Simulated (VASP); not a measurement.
# Cs (P6/mmm) in VASP: a series of runs, part 2 of 2

VASP 6.6.1.

### Step 3. Single point, RPBE (121.35 Å³/atom)

This run uses another cell than the first one, of 121.35 Å³/atom.

INCAR reads:

```
PREC = Accurate
ENCUT = 520
EDIFF = 1E-6
ISMEAR = -1
SIGMA = 0.1
LREAL = F
LASPH = T
NELM = 60
ALGO = Normal
ISIF = 2
LWAVE = F
LCHARG = F
GGA = RP
NBANDS = 20
```

KPOINTS reads:

```
Automatic mesh
0
Gamma
  5 5 7
```

POSCAR reads:

```
Cs
1.0
    8.8766321383      0.0000000000      0.0000000000
   -4.4383160692      7.6873889318      0.0000000000
    0.0000000000      0.0000000000      5.3351760896
Cs
3
Direct
    0.0000000000      0.0000000000      0.0000000000
    0.3333333333      0.6666666667      0.5000000000
    0.6666666667      0.3333333333      0.5000000000
```

Potentials or basis: VASP PAW PBE potentials, release 64 (Cs_sv).

Run with:

```bash
$ cat potpaw_PBE.64/Cs_sv/POTCAR > POTCAR
$ mpirun -np 1 vasp_std > vasp.out
```

OUTCAR:

```text
PREC = Accurate
   ENCUT = 520
   EDIFF = 1E-6
   ISMEAR = -1
   LREAL = F
   LASPH = T
   NELM = 60
   ISIF = 2
   GGA = RP

 ion  position               nearest neighbor table
   1  0.000  0.000  0.000-
   2  0.333  0.667  0.500-
   3  0.667  0.333  0.500-

  LATTYP: Found a hexagonal cell.
 ALAT       =     8.8766321383
 C/A-ratio  =     0.6010360694

  Lattice vectors:

 A1 = (   8.8766321383,   0.0000000000,   0.0000000000)
 A2 = (  -4.4383160692,   7.6873889318,   0.0000000000)
 A3 = (   0.0000000000,   0.0000000000,   5.3351760896)

Analysis of symmetry for initial positions (statically):
=====================================================================
 Subroutine PRICEL returns:
 Original cell was already a primitive cell.

 Routine SETGRP: Setting up the symmetry group for a
 hexagonal supercell.

 Subroutine GETGRP returns: Found 24 space group operations
 (whereof 24 operations were pure point group operations)
 out of a pool of 24 trial point group operations.

The static configuration has the point symmetry D_6h.

Analysis of symmetry for dynamics (positions and initial velocities):
=====================================================================
 Subroutine PRICEL returns:
 Original cell was already a primitive cell.

 Routine SETGRP: Setting up the symmetry group for a
 hexagonal supercell.

 Subroutine GETGRP returns: Found 24 space group operations
 (whereof 24 operations were pure point group operations)
 out of a pool of 24 trial point group operations.

The dynamic configuration has the point symmetry D_6h.

 Subroutine INISYM returns: Found 24 space group operations
 (whereof 24 operations are pure point group operations),
 and found     1 'primitive' translations

----------------------------------------------------------------------------------------

[... 105 lines left out ...]
   EFERMI_NEDOS =   21; number of points for ismear=-14 and -15
   IALGO  =     38    algorithm
   IMIX   =      4    mixing-type and parameters
     AMIX     =   0.40;   BMIX     =  1.00
     AMIX_MAG =   1.60;   BMIX_MAG =  1.00
  volume/ion in A,a.u.               =     121.35       818.94
  Fermi-wavevector in a.u.,A,eV,Ry     =   0.687814  1.299779  6.436748  0.473088
  Thomas-Fermi vector in A             =   1.768436
   LORBIT       =      0    0 simple, 1 ext, 2 COOP (PROOUT), +10 PAW based schemes
   GGA     = RP    functional components
   LHFCALC =     F    Hartree Fock is set to
   AEXX    =    0.0000 exact exchange contribution
   IVDW    =     0    specifies the selected vdW correction
   LEPSILON=     F    determine dielectric tensor
   LRPA    =     F    only Hartree local field effects (RPA)
 non-spin polarized calculation
  energy-cutoff  :      520.00
  volume of cell :      364.06
 maximum number of plane-waves:      9824
 NGX is ok and might be reduce to    70

 number of electron      27.0000001 magnetization

 Free energy of the ion-electron system (eV)
  ---------------------------------------------------
  ext. energy  EPLUGINS =         0.00000000
  ---------------------------------------------------
  free energy    TOTEN  =        -2.23815625 eV

  energy without entropy =       -2.11921344  energy(sigma->0) =       -2.17868484

 E-fermi :   0.4548     XC(G=0):  -5.1356

 val. band max:        0.4336232748   @ k =   0.2000   0.2000   0.1429
 cond. band min:       0.4554443647   @ k =   0.2000   0.2000   0.1429
 fundamental gap:      0.0218210900
 Fermi energy:         0.4548017509

 k-point     1 :       0.0000    0.0000    0.0000
  band No.  band energies     occupation
      1     -23.5270      2.00000
      2     -23.5199      2.00000
      3     -23.4286      2.00000
      4     -10.3897      2.00000
      5     -10.3897      2.00000
      6     -10.3164      2.00000
[... 449 lines left out ...]
     19       2.0132      0.00000
     20       2.4012      0.00000

------------------------ aborting loop because EDIFF is reached ----------------------------------------

  FORCE on cell =-STRESS in cart. coord.  units (eV):
  Direction    XX          YY          ZZ          XY          YZ          ZX
  --------------------------------------------------------------------------------------
  -------------------------------------------------------------------------------------
  Total        0.3783245      0.3783245      0.3290526     -0.0000000      0.0000000      0.0000000
  in kB        1.6649424      1.6649424      1.4481051     -0.0000000      0.0000000      0.0000000
  external PRESSURE =       1.5926633 kB  Pullay stress =       0.0000000 kB

 VOLUME and BASIS-vectors are now :
 -----------------------------------------------------------------------------
  energy-cutoff  :      520.00
  volume of cell :      364.06
      direct lattice vectors                 reciprocal lattice vectors
     8.876632138  0.000000000  0.000000000     0.112655339  0.065041590  0.000000000
    -4.438316069  7.687388932  0.000000000     0.000000000  0.130083180  0.000000000
     0.000000000  0.000000000  5.335176090     0.000000000  0.000000000  0.187435238

 POSITION                                       TOTAL-FORCE (eV/Angst)
 -----------------------------------------------------------------------------------
      0.00000      0.00000      0.00000        -0.000000      0.000000      0.000000
     -0.00000      5.12493      2.66759         0.000000     -0.000000     -0.000000
      4.43832      2.56246      2.66759        -0.000000      0.000000      0.000000
 -----------------------------------------------------------------------------------
    total drift:                                0.000000     -0.000000     -0.000000

  FREE ENERGIE OF THE ION-ELECTRON SYSTEM (eV)
  ---------------------------------------------------
  free  energy   TOTEN  =        -2.2381562504 eV

  energy  without entropy=       -2.1192134392  energy(sigma->0) =       -2.17868484
```

Wall time 1.7 min (1 thread of Intel Xeon Platinum 8488C (Sapphire Rapids), shared host); peak memory 0.48 GiB.

Results:

```
Free energy            : -2.2382 eV
Pressure               : 0.2 GPa
Band gap on the k mesh : zero (an odd number of electrons rules out a gap without spin polarisation)
```

Caveat: the PAW data sets were made with another functional, which shifts forces and pressure a little; spin-orbit coupling is left out, which moves the levels of the heavy elements.

### Step 4. Single point, RPBE (126.63 Å³/atom)

This run uses another cell than the first one, of 126.63 Å³/atom.

INCAR reads:

```
SYSTEM = Cs
PREC = Accurate
ENCUT = 520
EDIFF = 1E-6
ISMEAR = -1
SIGMA = 0.1
LREAL = .FALSE.
LASPH = .TRUE.
NELM = 100
ALGO = Normal
ISIF = 2
LWAVE = .FALSE.
LCHARG = .FALSE.
GGA = RP
NBANDS = 20
```

KPOINTS reads:

```
Automatic mesh
0
G
  5 5 7
  0 0 0
```

POSCAR reads:

```
Cs
1.0
    9.0034583037      0.0000000000      0.0000000000
   -4.5017291519      7.7972236129      0.0000000000
    0.0000000000      0.0000000000      5.4114031896
Cs
3
Direct
    0.0000000000      0.0000000000      0.0000000000
    0.3333333333      0.6666666667      0.5000000000
    0.6666666667      0.3333333333      0.5000000000
```

Potentials or basis: VASP PAW PBE potentials, release 64 (Cs_sv).

Run with:

```bash
$ cat potpaw_PBE.64/Cs_sv/POTCAR > POTCAR
$ mpirun -np 1 vasp_std > vasp.out
```

OUTCAR:

```text
SYSTEM = Cs
   PREC = Accurate
   ENCUT = 520
   EDIFF = 1E-6
   ISMEAR = -1
   LREAL = .FALSE.
   LASPH = .TRUE.
   NELM = 100
   ISIF = 2
   GGA = RP

 ion  position               nearest neighbor table
   1  0.000  0.000  0.000-
   2  0.333  0.667  0.500-
   3  0.667  0.333  0.500-

  LATTYP: Found a hexagonal cell.
 ALAT       =     9.0034583037
 C/A-ratio  =     0.6010360694

  Lattice vectors:

 A1 = (   9.0034583037,   0.0000000000,   0.0000000000)
 A2 = (  -4.5017291519,   7.7972236129,   0.0000000000)
 A3 = (   0.0000000000,   0.0000000000,   5.4114031896)

Analysis of symmetry for initial positions (statically):
=====================================================================
 Subroutine PRICEL returns:
 Original cell was already a primitive cell.

 Routine SETGRP: Setting up the symmetry group for a
 hexagonal supercell.

 Subroutine GETGRP returns: Found 24 space group operations
 (whereof 24 operations were pure point group operations)
 out of a pool of 24 trial point group operations.

The static configuration has the point symmetry D_6h.

Analysis of symmetry for dynamics (positions and initial velocities):
=====================================================================
 Subroutine PRICEL returns:
 Original cell was already a primitive cell.

 Routine SETGRP: Setting up the symmetry group for a
 hexagonal supercell.

 Subroutine GETGRP returns: Found 24 space group operations
 (whereof 24 operations were pure point group operations)
 out of a pool of 24 trial point group operations.

The dynamic configuration has the point symmetry D_6h.

 Subroutine INISYM returns: Found 24 space group operations
 (whereof 24 operations are pure point group operations),
 and found     1 'primitive' translations

----------------------------------------------------------------------------------------

                                     Primitive cell

  volume of cell :     379.8912

  direct lattice vectors                    reciprocal lattice vectors
     9.003458304  0.000000000  0.000000000     0.111068432  0.064125389  0.000000000
    -4.501729152  7.797223613  0.000000000     0.000000000  0.128250779  0.000000000
     0.000000000  0.000000000  5.411403190     0.000000000  0.000000000  0.184794953

  length of vectors
     9.003458304  9.003458304  5.411403190     0.128250779  0.128250779  0.184794953

  position of ions in fractional coordinates (direct lattice)
     0.000000000  0.000000000  0.000000000
     0.333333333  0.666666667  0.500000000
     0.666666667  0.333333333  0.500000000

  ion indices of the primitive-cell ions
   primitive index   ion index
                 1           1
                 2           2
                 3           3

----------------------------------------------------------------------------------------

 KPOINTS: Automatic mesh

Automatic generation of k-mesh.
 Grid dimensions read from file:
 generate k-points for:    5    5    7

 Generating k-lattice:

  Cartesian coordinates                     Fractional coordinates (reciprocal lattice)
     0.022213686  0.012825078  0.000000000     0.200000000  0.000000000  0.000000000
     0.000000000  0.025650156  0.000000000     0.000000000  0.200000000  0.000000000
     0.000000000  0.000000000  0.026399279     0.000000000  0.000000000  0.142857143

  Length of vectors
     0.025650156  0.025650156  0.026399279

  Shift w.r.t. Gamma in fractional coordinates (k-lattice)
     0.000000000  0.000000000  0.000000000

 Subroutine IBZKPT returns following result:
 ===========================================

 Found     20 irreducible k-points:

 Following reciprocal coordinates:
            Coordinates               Weight
  0.000000  0.000000  0.000000      1.000000
  0.200000 -0.000000  0.000000      6.000000
  0.400000 -0.000000  0.000000      6.000000
  0.200000  0.200000  0.000000      6.000000
  0.400000  0.200000  0.000000      6.000000
  0.000000  0.000000  0.142857      2.000000
[... 12 lines left out ...]
  0.200000  0.200000  0.428571     12.000000
  0.400000  0.200000  0.428571     12.000000
   k-points           NKPTS =     20   k-points in BZ     NKDIM =     20   number of bands    NBANDS=     20
   number of dos      NEDOS =    301   number of ions     NIONS =      3
   total plane-waves  NPLWV = 196000
   dimension x,y,z NGX =    70 NGY =   70 NGZ =   40
   dimension x,y,z NGXF=   140 NGYF=  140 NGZF=   80
   ions per type =               3
   NGX,Y,Z   is equivalent  to a cutoff of  12.93, 12.93, 12.29 a.u.
   NGXF,Y,Z  is equivalent  to a cutoff of  25.85, 25.85, 24.58 a.u.
 SYSTEM =  Cs
   PREC   = accura    normal or accurate (medium, high low for compatibility)
   ISTART =      0    job   : 0-new  1-cont  2-samecut
   ICHARG =      2    charge: 1-file 2-atom 10-const
   ISPIN  =      1    spin polarized calculation?
   LNONCOLLINEAR =      F non collinear calculations
   LSORBIT =      F    spin-orbit coupling
   LASPH  =      T    aspherical Exc in radial PAW
   ENCUT  =  520.0 eV  38.22 Ry    6.18 a.u.  16.74 16.74 10.06*2*pi/ulx,y,z
   NELM   =    100;   NELMIN=  2; NELMDL= -5     # of ELM steps
   EDIFF  = 0.1E-05   stopping-criterion for ELM
   LREAL  =      F    real-space projection
   EDIFFG = 0.1E-04   stopping-criterion for IOM
   NSW    =      0    number of steps for IOM
   IBRION =     -1    ionic relax: 0-MD 1-quasi-New 2-CG
   NFREE  =      0    steps in history (QN), initial steepest desc. (CG)
   ISIF   =      2    stress and relaxation
   ISYM   =      2    0-nonsym 1-usesym 2-fastsym
   POTIM  = 0.5000    time-step for ionic-motion
   TEBEG  =    0.0;   TEEND  =   0.0 temperature during run
   PSTRESS=    0.0 pullay stress
   NELECT =      27.0000    total number of electrons
   NUPDOWN=      -1.0000    fix difference up-down
   EMIN   =  10.00;   EMAX   =-10.00  energy-range for DOS
   EFERMI =   0.00;   METHOD = LEGACY
   ISMEAR =    -1;   SIGMA  =   0.10  broadening in eV -4-tet -1-fermi 0-gaus
   EFERMI_NEDOS =   21; number of points for ismear=-14 and -15
   IALGO  =     38    algorithm
   IMIX   =      4    mixing-type and parameters
     AMIX     =   0.40;   BMIX     =  1.00
     AMIX_MAG =   1.60;   BMIX_MAG =  1.00
  volume/ion in A,a.u.               =     126.63       854.54
  Fermi-wavevector in a.u.,A,eV,Ry     =   0.678125  1.281470  6.256685  0.459853
  Thomas-Fermi vector in A             =   1.755936
   LORBIT       =      0    0 simple, 1 ext, 2 COOP (PROOUT), +10 PAW based schemes
   GGA     = RP    functional components
   LHFCALC =     F    Hartree Fock is set to
   AEXX    =    0.0000 exact exchange contribution
   IVDW    =     0    specifies the selected vdW correction
   LEPSILON=     F    determine dielectric tensor
   LRPA    =     F    only Hartree local field effects (RPA)
 non-spin polarized calculation
  energy-cutoff  :      520.00
  volume of cell :      379.89
 maximum number of plane-waves:     10262
 NGX is ok and might be reduce to    70

 number of electron      27.0000003 magnetization

 Free energy of the ion-electron system (eV)
  ---------------------------------------------------
  ext. energy  EPLUGINS =         0.00000000
  ---------------------------------------------------
  free energy    TOTEN  =        -2.25041529 eV

  energy without entropy =       -2.13097193  energy(sigma->0) =       -2.19069361

 E-fermi :   0.3533     XC(G=0):  -5.0362

 val. band max:        0.3499675840   @ k =   0.2000   0.2000   0.1429
 cond. band min:       0.4724134440   @ k =   0.4000  -0.0000   0.0000
 fundamental gap:      0.1224458600
 Fermi energy:         0.3533444350

 k-point     1 :       0.0000    0.0000    0.0000
  band No.  band energies     occupation
      1     -23.6499      2.00000
      2     -23.6441      2.00000
      3     -23.5598      2.00000
      4     -10.5042      2.00000
      5     -10.5042      2.00000
      6     -10.4395      2.00000
[... 12 lines left out ...]
     19       1.3704      0.00008
     20       2.5308      0.00000
[... 415 lines left out ...]
 k-point    20 :       0.4000    0.2000    0.4286
  band No.  band energies     occupation
      1     -23.6455      2.00000
      2     -23.6443      2.00000
      3     -23.5577      2.00000
      4     -10.5075      2.00000
      5     -10.4980      2.00000
      6     -10.4924      2.00000
[... 12 lines left out ...]
     19       1.8987      0.00000
     20       2.2844      0.00000

------------------------ aborting loop because EDIFF is reached ----------------------------------------

  FORCE on cell =-STRESS in cart. coord.  units (eV):
  Direction    XX          YY          ZZ          XY          YZ          ZX
  --------------------------------------------------------------------------------------
  -------------------------------------------------------------------------------------
  Total        0.1906560      0.1906560      0.1459011     -0.0000000     -0.0000000      0.0000000
  in kB        0.8040849      0.8040849      0.6153325     -0.0000000     -0.0000000      0.0000000
  external PRESSURE =       0.7411675 kB  Pullay stress =       0.0000000 kB

 VOLUME and BASIS-vectors are now :
 -----------------------------------------------------------------------------
  energy-cutoff  :      520.00
  volume of cell :      379.89
      direct lattice vectors                 reciprocal lattice vectors
     9.003458304  0.000000000  0.000000000     0.111068432  0.064125389  0.000000000
    -4.501729152  7.797223613  0.000000000     0.000000000  0.128250779  0.000000000
     0.000000000  0.000000000  5.411403190     0.000000000  0.000000000  0.184794953

 POSITION                                       TOTAL-FORCE (eV/Angst)
 -----------------------------------------------------------------------------------
      0.00000      0.00000      0.00000         0.000000      0.000000      0.000000
     -0.00000      5.19815      2.70570        -0.000000      0.000000      0.000000
      4.50173      2.59907      2.70570         0.000000      0.000000      0.000000
 -----------------------------------------------------------------------------------
    total drift:                                0.000000     -0.000000     -0.000000

  FREE ENERGIE OF THE ION-ELECTRON SYSTEM (eV)
  ---------------------------------------------------
  free  energy   TOTEN  =        -2.2504152931 eV

  energy  without entropy=       -2.1309719291  energy(sigma->0) =       -2.19069361
```

OSZICAR:

```text
N       E                     dE             d eps       ncg     rms          rms(c)
DAV:   1     0.214643901724E+03    0.21464E+03   -0.85961E+03   800   0.960E+02
DAV:   2     0.314257841700E+02   -0.18322E+03   -0.17977E+03  1080   0.170E+02
DAV:   3    -0.146509931519E+01   -0.32891E+02   -0.32813E+02   944   0.767E+01
DAV:   4    -0.221965480772E+01   -0.75456E+00   -0.75409E+00   956   0.153E+01
DAV:   5    -0.222701429310E+01   -0.73595E-02   -0.73581E-02  1124   0.143E+00    0.309E-01
DAV:   6    -0.223847143313E+01   -0.11457E-01   -0.62692E-03   960   0.375E-01    0.214E-01
DAV:   7    -0.225002249153E+01   -0.11551E-01   -0.19326E-02   928   0.680E-01    0.596E-02
DAV:   8    -0.225040217835E+01   -0.37969E-03   -0.86417E-04  1084   0.140E-01    0.174E-02
DAV:   9    -0.225041444423E+01   -0.12266E-04   -0.44249E-05  1040   0.313E-02    0.628E-03
DAV:  10    -0.225041545004E+01   -0.10058E-05   -0.65869E-06   832   0.114E-02    0.223E-03
DAV:  11    -0.225041529306E+01    0.15698E-06   -0.28438E-06   788   0.895E-03
   1 F= -.22504153E+01 E0= -.21906936E+01  d E =-.119443E+00
```

stdout:

```text
POSCAR found type information on POSCAR Cs
 POSCAR found :  1 types and       3 ions
 scaLAPACK will be used
 -----------------------------------------------------------------------------
|                                                                             |
|                                                                             |
|     You enforced a specific xc type in the INCAR file but a different       |
|     I HOPE YOU KNOW WHAT YOU ARE DOING!                                     |
|                                                                             |
 -----------------------------------------------------------------------------

 LDA part: xc-table for (Slater+PW92), standard interpolation
 POSCAR, INCAR and KPOINTS ok, starting setup
 FFT: planning ... GRIDC
 FFT: planning ... GRID_SOFT
 FFT: planning ... GRID
 WAVECAR not read
 entering main loop
```

It took 89 s on 1 thread of Intel Xeon Platinum 8488C (Sapphire Rapids), shared host; peak memory 0.48 GiB.

Results:

```yaml
Free_energy: -2.2504 eV
Pressure: 0.1 GPa
Band_gap_on_the_k_mesh: zero (an odd number of electrons rules out a gap without spin polarisation)
```

Caveat: the PAW data sets were made with another functional, which shifts forces and pressure a little; spin-orbit coupling is left out, which moves the levels of the heavy elements.

### Step 5. Summary

| cell | gap on the mesh (eV) | pressure (GPa) |
| --- | --- | --- |
| a = 8.746, b = 8.746, c = 5.257 Å, angles 90.0, 90.0, 120.0°, 3 atoms | none | 0.3 |
| a = 8.877, b = 8.877, c = 5.335 Å, angles 90.0, 90.0, 120.0°, 3 atoms | none | 0.2 |
| a = 9.003, b = 9.003, c = 5.411 Å, angles 90.0, 90.0, 120.0°, 3 atoms | none | 0.1 |

Alike in all rows: task single point; level RPBE; potentials or basis VASP PAW PBE potentials, release 64 (Cs_sv); no spin polarisation; k mesh 5 × 5 × 7; cutoff (eV) 520; smearing fermi-dirac 0.1 eV.

Caveats: the PAW data sets were made with another functional, which shifts forces and pressure a little; spin-orbit coupling is left out, which moves the levels of the heavy elements.

Absolute energies hang on the potentials; compare differences alone.

The gap in the log of VASP goes by the Fermi energy; the results here count the filled bands.